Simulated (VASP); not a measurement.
The system is C.

```xyz
2
Lattice="2.1273 -1.2283 0.0000 2.1273 1.2283 0.0000 -1.3791 0.0000 3.5028" Properties=species:S:1:pos:R:3 pbc="T T T"
C     3.5455    0.0000    0.0003
C    -0.6700    0.0000    3.5025
```

* Program: VASP 6.6.1
* Task: relaxation of cell and atoms
* Functional: LDA
* Potentials or basis: VASP PAW LDA potentials, release 64 (C)
* Cutoff: 600 eV
* k mesh: 10 × 10 × 6
* Occupations: fermi-dirac, width 0.05 eV
* Spin: no spin polarisation

At the start: pressure -3.8 GPa; volume 9.15 Å³/atom.

Task: How do energy, volume and symmetry change on relaxing?

Result: Over 13 steps the energy falls by 3.7 meV/atom and the volume is 8.58 Å³/atom (-6.2 %); space group R-3m (No. 166, to 0.1 Å) before and after.

The path:
```tsv
step	energy change (eV)	largest force (eV/Å)	pressure (GPa)	volume (Å³)
1	0.0000	0.0033	-3.81	18.31
2	0.0110	0.0043	8.09	17.73
3	-0.0026	0.0021	-0.36	18.13
4	-0.0026	0.0021	-0.29	18.13
5	-0.0031	0.0033	-0.28	18.07
6	-0.0043	0.0184	-0.22	17.90
7	-0.0063	0.0489	-0.09	17.55
8	-0.0067	0.1105	0.34	16.86
9	-0.0072	0.0803	0.09	17.20
10	-0.0060	0.3712	-0.45	17.12
11	-0.0073	0.0426	-0.03	17.18
12	-0.0072	0.0725	-0.24	17.15
13	-0.0073	0.0068	-0.10	17.17
```

Final structure:
```yaml
crystal:
  lattice:
    - [2.11813, -1.22310, -0.00290]
    - [2.11813, 1.22310, -0.00290]
    - [-1.37790, 0.00000, 3.31554]
  atoms:
    - { symbol: C, position: [0.83336, 0.83336, 0.00014] }
    - { symbol: C, position: [0.16664, 0.16664, 0.99986] }
```

Cost: the LDA cell relaxation behind this (2 atoms in its input) took 2.6 min of wall time on one MPI rank of Intel Xeon (Emerald Rapids). Launch command: `mpirun -np 1 vasp_std > vasp.out`. The host was shared, so the time is rough.
